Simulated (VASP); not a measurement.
# MnB4W (P4/mmm) in VASP: further runs

The runs below take MnB4W through single point, with PBE.

Program: VASP 6.6.1. These are calculated values, not measurements. Logs are shortened: lines on timing, memory, paths and dates and some standing lists are left out, and cuts for length are marked.

## 1. The cell of the first run

It takes space group P4/mmm (No. 123, tetragonal). Conventional cell: a = 3.508 Å, b = 3.508 Å, c = 4.863 Å, α = 90.00°, β = 90.00°, γ = 90.00°. Mn (site symmetry 4/mmm) has 8 B at 1.98 Å within 2.6 Å. B (site symmetry 2mm) has 5 B at 1.84 to 2.48 Å and 2 Mn at 1.98 Å and 2 W at 2.31 Å within 2.5 Å. Within 3.1 Å of W (site symmetry 4/mmm) lie 8 B at 2.31 Å.

The cell was generated, and may not be a known phase.

## 2. Single point, PBE, collinear spin, ferromagnetic start

INCAR reads:

```
SYSTEM = MnB4W
PREC     = Accurate       ! precision mode
ENCUT    = 500            ! plane-wave cutoff, eV
EDIFF    = 1E-6           ! SCF threshold, eV
ISMEAR   = 0              ! smearing method
SIGMA    = 0.2            ! smearing width, eV
LREAL    = .False.        ! projectors in reciprocal space
LASPH    = .True.         ! aspherical terms in the spheres
NELM     = 200            ! most SCF steps
ALGO     = Normal         ! electronic algorithm
ISIF     = 2              ! what is computed and relaxed
LWAVE    = .False.        ! write WAVECAR
LCHARG   = .False.        ! write CHGCAR
ISPIN    = 2              ! spin polarisation
MAGMOM   = 4 0 0 0 0 0    ! initial moments
LORBIT   = 11             ! projections on sites
LMAXMIX  = 4              ! l up to which the mixer works
GGA      = PE             ! functional
NBANDS   = 32             ! bands
GGA_COMPAT= .False.
```

KPOINTS reads:

```
Automatic mesh
0
Gamma
  4 4 3
  0 0 0
```

POSCAR reads:

```
MnB4W
1.0
    3.5084049740      0.0000000000      0.0000000000
    0.0000000000      3.5084049740      0.0000000000
    0.0000000000      0.0000000000      4.8632213117
Mn B W
1 4 1
Direct
    0.0000000000      0.0000000000      0.0000000000
    0.5000000000      0.0000000000      0.8103942281
    0.0000000000      0.5000000000      0.1896057719
    0.5000000000      0.0000000000      0.1896057719
    0.0000000000      0.5000000000      0.8103942281
    0.5000000000      0.5000000000      0.5000000000
```

Potentials or basis: VASP PAW PBE potentials, release 64 (Mn_pv, B, W_sv).

On the command line:

```bash
$ cat potpaw_PBE.64/Mn_pv/POTCAR potpaw_PBE.64/B/POTCAR potpaw_PBE.64/W_sv/POTCAR > POTCAR
$ mpirun -np 1 vasp_std > vasp.out
```

OUTCAR:

```text
SYSTEM = MnB4W
   PREC = Accurate
   ENCUT = 500
   EDIFF = 1E-6
   ISMEAR = 0
   LREAL = .False.
   LASPH = .True.
   NELM = 200
   ISIF = 2
   ISPIN = 2
   LORBIT = 11
   GGA = PE

 ion  position               nearest neighbor table
   1  0.000  0.000  0.000-   2 1.98   3 1.98   4 1.98   5 1.98   3 1.98   5 1.98   2 1.98   4 1.98

   2  0.500  0.000  0.810-   4 1.84   1 1.98   1 1.98   6 2.31   6 2.31
   3  0.000  0.500  0.190-   5 1.84   1 1.98   1 1.98   6 2.31   6 2.31
   4  0.500  0.000  0.190-   2 1.84   1 1.98   1 1.98   6 2.31   6 2.31
   5  0.000  0.500  0.810-   3 1.84   1 1.98   1 1.98   6 2.31   6 2.31
   6  0.500  0.500  0.500-   2 2.31   3 2.31   4 2.31   5 2.31   2 2.31   4 2.31   3 2.31   5 2.31

  LATTYP: Found a simple tetragonal cell.
 ALAT       =     3.5084049740
 C/A-ratio  =     1.3861630421

  Lattice vectors:

 A1 = (   3.5084049740,   0.0000000000,   0.0000000000)
 A2 = (   0.0000000000,   3.5084049740,   0.0000000000)
 A3 = (   0.0000000000,   0.0000000000,   4.8632213117)

Analysis of symmetry for initial positions (statically):
=====================================================================
 Subroutine PRICEL returns:
 Original cell was already a primitive cell.

 Routine SETGRP: Setting up the symmetry group for a
 simple tetragonal supercell.

 Subroutine GETGRP returns: Found 16 space group operations
 (whereof 16 operations were pure point group operations)
 out of a pool of 16 trial point group operations.

The static configuration has the point symmetry D_4h.

Analysis of symmetry for dynamics (positions and initial velocities):
=====================================================================
 Subroutine PRICEL returns:
 Original cell was already a primitive cell.

 Routine SETGRP: Setting up the symmetry group for a
 simple tetragonal supercell.

 Subroutine GETGRP returns: Found 16 space group operations
 (whereof 16 operations were pure point group operations)
 out of a pool of 16 trial point group operations.

The dynamic configuration has the point symmetry D_4h.

Analysis of structural, dynamic, and magnetic symmetry:
=====================================================================
 Subroutine PRICEL returns:
 Original cell was already a primitive cell.

 Routine SETGRP: Setting up the symmetry group for a
 simple tetragonal supercell.

 Subroutine GETGRP returns: Found 16 space group operations
 (whereof 16 operations were pure point group operations)
 out of a pool of 16 trial point group operations.

[... 132 lines left out ...]
   NGX = 13   NGY = 13   NGZ = 17

 number of electron      39.0000009 magnetization       0.0027104

 number of electron      39.0000009 magnetization      -0.0012482

 Free energy of the ion-electron system (eV)
  ---------------------------------------------------
  ext. energy  EPLUGINS =         0.00000000
  ---------------------------------------------------
  free energy    TOTEN  =       -44.97931881 eV

  energy without entropy =      -44.90902015  energy(sigma->0) =      -44.94416948

 E-fermi :   7.7330     XC(G=0): -12.2766

 val. band max:        7.6588145978   @ k =   0.5000   0.2500   0.3333
 cond. band min:       7.9230596698   @ k =   0.5000   0.0000   0.3333
 fundamental gap:      0.2642450720
 Fermi energy:         7.7330190604

 spin component 1

 k-point     1 :       0.0000    0.0000    0.0000
  band No.  band energies     occupation
      1     -66.4305      1.00000
      2     -40.1615      1.00000
      3     -40.1615      1.00000
      4     -40.1429      1.00000
      5     -30.7338      1.00000
      6     -30.7338      1.00000
[... 397 lines left out ...]
     30      17.1610      0.00000
     31      17.1610      0.00000
 Fermi energy:         7.7330190604

 spin component 2

 k-point     1 :       0.0000    0.0000    0.0000
  band No.  band energies     occupation
      1     -66.4306      1.00000
      2     -40.1625      1.00000
      3     -40.1625      1.00000
      4     -40.1446      1.00000
      5     -30.7339      1.00000
      6     -30.7339      1.00000
[... 397 lines left out ...]
     30      17.1608      0.00000
     31      17.1608      0.00000
 [bands above 31 left out]

------------------------ aborting loop because EDIFF is reached ----------------------------------------

  FORCE on cell =-STRESS in cart. coord.  units (eV):
  Direction    XX          YY          ZZ          XY          YZ          ZX
  --------------------------------------------------------------------------------------
  -------------------------------------------------------------------------------------
  Total       -0.0234103     -0.0234103      0.0701566      0.0000000      0.0000000      0.0000000
  in kB       -0.6265752     -0.6265752      1.8777411      0.0000000      0.0000000      0.0000000
  external PRESSURE =       0.2081969 kB  Pullay stress =       0.0000000 kB

 VOLUME and BASIS-vectors are now :
 -----------------------------------------------------------------------------
  energy-cutoff  :      500.00
  volume of cell :       59.86
      direct lattice vectors                 reciprocal lattice vectors
     3.508404974  0.000000000  0.000000000     0.285029809  0.000000000  0.000000000
     0.000000000  3.508404974  0.000000000     0.000000000  0.285029809  0.000000000
     0.000000000  0.000000000  4.863221312     0.000000000  0.000000000  0.205625024

 POSITION                                       TOTAL-FORCE (eV/Angst)
 -----------------------------------------------------------------------------------
      0.00000      0.00000      0.00000         0.000000      0.000000     -0.000000
      1.75420      0.00000      3.94113         0.000000     -0.000000     -0.010879
      0.00000      1.75420      0.92209         0.000000     -0.000000      0.010879
      1.75420      0.00000      0.92209        -0.000000      0.000000      0.010879
      0.00000      1.75420      3.94113         0.000000      0.000000     -0.010879
      1.75420      1.75420      2.43161         0.000000      0.000000     -0.000000
 -----------------------------------------------------------------------------------
    total drift:                               -0.000000      0.000000      0.000000

  FREE ENERGIE OF THE ION-ELECTRON SYSTEM (eV)
  ---------------------------------------------------
  free  energy   TOTEN  =       -44.9793188086 eV

  energy  without entropy=      -44.9090201462  energy(sigma->0) =      -44.94416948

 total charge

# of ion       s       p       d       tot
------------------------------------------
    1        0.471   6.543   5.547  12.560
    2        0.711   1.106   0.000   1.816
    3        0.711   1.106   0.000   1.816
    4        0.711   1.106   0.000   1.816
    5        0.711   1.106   0.000   1.816
    6        2.349   6.268   3.410  12.027
--------------------------------------------------
tot          5.662  17.233   8.956  31.852

 magnetization (x)

# of ion       s       p       d       tot
------------------------------------------
    1       -0.000  -0.000  -0.001  -0.001
    2        0.000   0.000   0.000   0.000
    3        0.000   0.000   0.000   0.000
    4        0.000   0.000   0.000   0.000
    5        0.000   0.000   0.000   0.000
    6       -0.000   0.000  -0.000  -0.000
--------------------------------------------------
tot         -0.000   0.000  -0.001  -0.001
```

OSZICAR:

```text
N       E                     dE             d eps       ncg     rms          rms(c)
DAV:   1     0.365245666502E+03    0.36525E+03   -0.20245E+04  1600   0.128E+03
DAV:   2    -0.308651901925E+02   -0.39611E+03   -0.37913E+03  1656   0.398E+02
DAV:   3    -0.507224074557E+02   -0.19857E+02   -0.19399E+02  1832   0.938E+01
[... 18 lines left out ...]
DAV:  22    -0.449792299554E+02    0.17671E-03   -0.41180E-03  1640   0.263E-01    0.867E-02
DAV:  23    -0.449793018390E+02   -0.71884E-04   -0.38236E-04  1704   0.802E-02    0.258E-02
DAV:  24    -0.449793168572E+02   -0.15018E-04   -0.17712E-05  1584   0.216E-02    0.590E-03
DAV:  25    -0.449793178871E+02   -0.10299E-05   -0.83633E-06  1200   0.112E-02    0.360E-03
DAV:  26    -0.449793188086E+02   -0.92152E-06   -0.92279E-07  1112   0.684E-03
   1 F= -.44979319E+02 E0= -.44944169E+02  d E =-.702987E-01  mag=    -0.0004
```

stdout:

```text
POSCAR found type information on POSCAR MnB W
 POSCAR found :  3 types and       6 ions
 scaLAPACK will be used
 LDA part: xc-table for (Slater+PW92), standard interpolation
 POSCAR, INCAR and KPOINTS ok, starting setup
 FFT: planning ... GRIDC
 FFT: planning ... GRID_SOFT
 FFT: planning ... GRID
 WAVECAR not read
 entering main loop
```

Wall time 82 s (1 thread of Intel Xeon 8481C, shared host); peak memory 0.21 GiB.

What came out:

```yaml
Free_energy: -44.9793 eV
Pressure: 0.0 GPa
Largest_force: 0.011 eV/Å
Net_moment: 0.00 μB per cell
Valence_electrons_inside_the_program's_atomic_spheres: Mn 12.56; B 1.82; W 12.03
```

Forces in eV/Å, atoms in the order of the input:
```
Mn   0.000  0.000  0.000
B    0.000  0.000 -0.011
B    0.000  0.000  0.011
B    0.000  0.000  0.011
B    0.000  0.000 -0.011
W    0.000  0.000  0.000
```

Stress tensor (GPa, compression positive):
```
-0.06  0.00  0.00
 0.00 -0.06  0.00
 0.00  0.00  0.19
```

Caveat: the k points lie up to 0.45 Å⁻¹ apart; the moments typed at the start vanished in this run; spin-orbit coupling is left out, which moves the levels of the heavy elements.

## 3. Single point, PBE, collinear spin, ferromagnetic start

This run uses another cell than the first one, of 10.24 Å³/atom.

INCAR reads:

```
SYSTEM = MnB4W
ALGO = Normal ; EDIFF = 1E-6
ENCUT = 500 ; GGA = PE
GGA_COMPAT = .FALSE. ; ISIF = 2
ISMEAR = 0 ; ISPIN = 2
LASPH = .TRUE. ; LCHARG = .TRUE.
LELF = .TRUE. ; LMAXMIX = 4
LORBIT = 11 ; LREAL = .FALSE.
LVHAR = .TRUE. ; LWAVE = .FALSE.
MAGMOM = 4 0 0 0 0 0 ; NBANDS = 32
NELM = 200 ; PREC = Accurate
SIGMA = 0.2
```

KPOINTS reads:

```
k-points
0
G
  5 5 3
  0 0 0
```

POSCAR reads:

```
MnB4W
1.0
    3.6422112877      0.0000000000      0.0000000000
    0.0000000000      3.6422112877      0.0000000000
    0.0000000000      0.0000000000      4.6297437636
Mn B W
1 4 1
Direct
    0.0000000000      0.0000000000      0.5000000000
    0.0000000000      0.5000000000      0.5000000000
    0.5000000000      0.0000000000      0.5000000000
    0.5000000000      0.5000000000      0.8228818903
    0.5000000000      0.5000000000      0.1771181097
    0.0000000000      0.0000000000      0.0000000000
```

Potentials or basis: VASP PAW PBE potentials, release 64 (Mn_pv, B, W_sv).

On the command line:

```bash
$ cat potpaw_PBE.64/Mn_pv/POTCAR potpaw_PBE.64/B/POTCAR potpaw_PBE.64/W_sv/POTCAR > POTCAR
$ mpirun -np 1 vasp_std > vasp.out
```

It took 1.8 min on 1 thread of Intel Xeon 8481C, shared host; peak memory 0.21 GiB.

Results (log left out):

```
Free energy                                           : -39.6853 eV
Pressure                                              : 0.4 GPa
Largest force                                         : 0.008 eV/Å
Net moment                                            : 0.00 μB per cell
Valence electrons inside the program's atomic spheres : Mn 12.91; B 1.76, 1.62 (each value once); W 11.80
```

Forces on the atoms (eV/Å):
```
Mn   0.000  0.000  0.000
B    0.000  0.000  0.000
B    0.000  0.000  0.000
B    0.000  0.000 -0.008
B    0.000  0.000  0.008
W    0.000  0.000  0.000
```

Stress tensor (GPa, compression positive):
```
0.28 0.00 0.00
0.00 0.28 0.00
0.00 0.00 0.60
```

Levels at points of the mesh, in eV from the Fermi level:
Spin up:
| k point | band 16 | band 17 | band 18 | band 19 | band 20 | band 21 | band 22 | band 23 |
| --- | --- | --- | --- | --- | --- | --- | --- | --- |
| (0.00, 0.00, 0.00) | -3.54 | -1.95 | -1.61 | 0.02 | 1.00 | 1.43 | 1.43 | 1.51 |
Spin down:
| k point | band 15 | band 16 | band 17 | band 18 | band 19 | band 20 | band 21 | band 22 | band 23 | band 24 |
| --- | --- | --- | --- | --- | --- | --- | --- | --- | --- | --- |
| (0.00, 0.00, 0.00) | -3.54 | -3.54 | -1.95 | -1.61 | 0.02 | 1.00 | 1.43 | 1.43 | 1.51 | 1.74 |

Caveat: the k points lie up to 0.45 Å⁻¹ apart; the moments typed at the start vanished in this run; spin-orbit coupling is left out, which moves the levels of the heavy elements.
